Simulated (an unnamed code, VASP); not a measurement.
# Sn in VASP and in the unnamed code

File INCAR:

```
PREC = Accurate ; ENCUT = 520
EDIFF = 1E-6 ; ISMEAR = -1
SIGMA = 0.1 ; LREAL = False
LASPH = True ; NELM = 100
ALGO = Normal ; ISIF = 2
LWAVE = False ; LCHARG = False
NBANDS = 13
```

KPOINTS

```
Automatic mesh
0
Gamma
  13 13 13
```

File POSCAR:

```
Sn
1.0
   -1.8765692686      1.8765692686      1.8765692686
    1.8765692686     -1.8765692686      1.8765692686
    1.8765692686      1.8765692686     -1.8765692686
Sn
1
Direct
    0.0000000000      0.0000000000      0.0000000000
```

Input for the unnamed code:

```yaml
crystal:
  lattice:
    - [-1.8765692686, 1.8765692686, 1.8765692686]
    - [1.8765692686, -1.8765692686, 1.8765692686]
    - [1.8765692686, 1.8765692686, -1.8765692686]
  atoms:
    - { symbol: Sn, position: [0.0, 0.0, 0.0] }
hamiltonian:
  xc: lda
  pseudopotentials:
    kind: paw
    paw:
      Sn: "pseudopotentials/Sn.paw"
basis:
  ecutwfc: 420
  fft_grid_basis: typed
kpoints:
  mp_grid: { grid: [13, 13, 13], shift: [0, 0, 0] }
magnetization:
  spin_polarized: false
scf:
  occupations: { method: fermi_dirac, width: 0.1 }
  lower_state_search: "off"
output:
  stress: true
```

Alike in both runs: task single point; functional LDA; k mesh 13 × 13 × 13; occupations fermi-dirac, width 0.1 eV; no spin polarisation.

```csv
,VASP,unnamed code
version,VASP 6.6.1,unnamed code
potentials or method,"VASP PAW LDA potentials, release 64 (Sn_d), cutoff 520 eV","plane waves (420 eV) with PAW, scalar-relativistic"
valence electrons in the cell,14,14
```

```tsv
	VASP	unnamed code	unnamed code less VASP
pressure (GPa)	-1.9	-1.9	+0.02
```

LDA's correlation is that of Perdew and Zunger in VASP and of Perdew and Wang (1992) in the unnamed code.

Run times:

- unnamed code: 0.72 s of wall time on 2 threads of an Arm Neoverse V2.

Each run was timed once on a shared host, so it is rough. A time includes anything else that the run computed. The unnamed code was a development build. These times show the scale of the cost.
